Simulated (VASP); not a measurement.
LaY4F:

```
La Y F
1.0
     0.00000    4.04372    4.04372
     4.04372    0.00000    4.04372
     4.04372    4.04372    0.00000
La Y F
1 4 1
Direct
  0.00000 0.00000 0.00000
  0.87697 0.37434 0.37434
  0.37434 0.37434 0.37434
  0.37434 0.87697 0.37434
  0.37434 0.37434 0.87697
  0.75000 0.75000 0.75000
```

The cell was generated, and may not be a known phase.

```yaml
Program: VASP 6.6.1
Task: relaxation of cell and atoms
Functional: PBE
Potentials_or_basis: VASP PAW PBE potentials, release 64 (La, Y_sv, F_h)
Cutoff: 1350 eV
k_mesh: 4 × 4 × 4
Occupations: gaussian, width 0.1 eV
Spin: no spin polarisation
```

At the start: pressure 21.4 GPa; volume 22.04 Å³/atom.

Problem. Where does the relaxation end?

Solution. Over 7 steps the energy falls by 614.8 meV/atom and the volume is 34.59 Å³/atom (+56.9 %); space group F-43m (No. 216, to 0.1 Å) before and after.

The path:
```
step  energy change (eV)  largest force (eV/Å)  pressure (GPa)  volume (Å³)
   1              0.0000                0.1253           21.38       132.24
   2             -3.6231                0.2184            1.59       196.90
   3             -3.5574                0.2800           -1.98       227.18
   4             -3.6789                0.2535           -0.04       208.90
   5             -3.6781                0.2493            0.18       207.13
   6             -3.6871                0.1003            0.17       207.36
   7             -3.6890                0.0028            0.17       207.53
```

Final structure:
```cif
data_structure
_symmetry_space_group_name_H-M 'P 1'
_symmetry_Int_Tables_number 1
_cell_length_a 6.6456
_cell_length_b 6.6456
_cell_length_c 6.6456
_cell_angle_alpha 60.000
_cell_angle_beta 60.000
_cell_angle_gamma 60.000
_cell_volume 207.53
loop_
_atom_site_label
_atom_site_type_symbol
_atom_site_fract_x
_atom_site_fract_y
_atom_site_fract_z
_atom_site_occupancy
La1 La 0.00000 0.00000 0.00000 1
Y1 Y 0.87942 0.37353 0.37353 1
Y2 Y 0.37353 0.37353 0.37353 1
Y3 Y 0.37353 0.87942 0.37353 1
Y4 Y 0.37353 0.37353 0.87942 1
F1 F 0.75000 0.75000 0.75000 1
```

Caveat: the volume moved by over 15 % at a fixed basis, so the end points are rough.

Cost: the PBE cell relaxation behind this (6 atoms in its input) took 31 min of wall time on one MPI rank of Intel Xeon Platinum 8488C (Sapphire Rapids). The command was `mpirun -np 1 vasp_std > vasp.out`. The host was shared with other jobs.
